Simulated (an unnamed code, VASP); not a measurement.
One calculation of SrC2, two programs

```xyz
3
Lattice="-1.9277 1.9277 3.2746 1.9277 -1.9277 3.2746 1.9277 1.9277 -3.2746" Properties=species:S:1:pos:R:3 pbc="T T T"
Sr    0.0000    0.0000    0.0000
C     0.0000    0.0000    2.6509
C     0.0000    0.0000    3.8984
```

Change from the starting cell: volume scaled by 0.85, LAPW.

Alike in both runs: task single point; functional LDA; k mesh 12 × 12 × 12; occupations fermi-dirac, width 0.05 eV; no spin polarisation.

|  | VASP | unnamed code |
| --- | --- | --- |
| version | VASP 6.6.1 | unnamed code |
| potentials or method | VASP PAW LDA potentials, release 64 (Sr_sv, C), cutoff 520 eV | all-electron LAPW, scalar-relativistic |

VASP gave:

* pressure (GPa): 6.8
* traceless stress, the component that is largest in VASP (GPa): 0.37
* rms of the force components (eV/Å): 0.045

Question: Estimate the unnamed code's values.

Answer: Pressure (GPa): 6.3; traceless stress, the component that is largest in VASP (GPa): 0.03; rms of the force components (eV/Å): 0.007.

LDA's correlation is that of Perdew and Zunger in VASP and of Perdew and Wang (1992) in the unnamed code. Atom by atom the forces differ by 0.052 eV/Å (rms over components). The unnamed code ran all-electron here, and VASP with PAW potentials.

How long it took:

- unnamed code: 146 s of wall time on 1 thread of an Arm Neoverse V2, started by `dft run input.yaml --threads 1 --pin off --max-ram 3072MiB --backend cpu --events-out ev --progress --plain --runs-dir out`.

Each run was timed once on a host shared with other jobs, which can slow it. A time includes anything else that the run computed. The unnamed code was a development build. These times show the scale of the cost.
